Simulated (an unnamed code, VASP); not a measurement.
Two plane-wave programs on TiC

Contents of INCAR:

```
PREC     = Accurate       # precision mode
ENCUT    = 520            # plane-wave cutoff, eV
EDIFF    = 1E-7           # SCF threshold, eV
ISMEAR   = 0              # smearing method
SIGMA    = 0.1            # smearing width, eV
LREAL    = F              # projectors in reciprocal space
LASPH    = T              # aspherical terms in the spheres
NELM     = 80             # most SCF steps
ALGO     = Normal         # electronic algorithm
ISIF     = 2              # what is computed and relaxed
LWAVE    = F              # write WAVECAR
LCHARG   = F              # write CHGCAR
GGA      = CA             # functional
NBANDS   = 15             # bands
```

File KPOINTS:

```
regular mesh
0
Gamma
  8 8 8
```

POSCAR

```
TiC
1.0
    0.0000000000      2.1657188400      2.1657188400
    2.1657188400      0.0000000000      2.1657188400
    2.1657188400      2.1657188400      0.0000000000
Ti C
1 1
Direct
    0.0000000000      0.0000000000      0.0000000000
    0.5000000000      0.5000000000      0.5000000000
```

Input for the unnamed code:

```yaml
crystal:
  lattice:
    - [0.0, 2.16571884, 2.16571884]
    - [2.16571884, 0.0, 2.16571884]
    - [2.16571884, 2.16571884, 0.0]
  atoms:
    - { symbol: Ti, position: [0.0, 0.0, 0.0] }
    - { symbol: C, position: [0.5, 0.5, 0.5] }
basis:
  ecutwfc: 600.0
kpoints:
  mp_grid: { grid: [8, 8, 8] }
hamiltonian:
  xc: lda
  pseudopotentials: { kind: paw, paw: { folder: soft_1 } }
scf:
  occupations: { method: gaussian, width: 0.1 }
output:
  forces: true
  stress: true
  eigenvalues: true
```

Alike in both runs: task single point; functional LDA; k mesh 8 × 8 × 8; occupations gaussian, width 0.1 eV; no spin polarisation.

|  | VASP | unnamed code |
| --- | --- | --- |
| version | VASP 6.6.1 | unnamed code |
| potentials or method | VASP PAW LDA potentials, release 64 (Ti_sv, C), cutoff 520 eV | scalar-relativistic, plane waves, PAW |
| valence electrons in the cell | 16 | 16 |

|  | VASP | unnamed code | unnamed code less VASP |
| --- | --- | --- | --- |
| gap on the k mesh at the Fermi level (eV) | none | none | - |
| pressure (GPa) | -11.9 | -12.6 | -0.70 |

LDA's correlation is that of Perdew and Zunger in VASP and of Perdew and Wang (1992) in the unnamed code. A gap of «none» marks a metal or a gap that the smearing closes.

Cost of the runs:

- unnamed code: 1 s of wall time on 4 threads of an AMD EPYC 7571, started by `dft run input.yaml --threads 4 --pin off --max-ram 10240MiB --backend cpu --events-out ev --progress --plain --runs-dir out`.

Each time is that of a single run on a shared host, so it is rough. A time includes anything else that the run computed. The unnamed code was a development build.
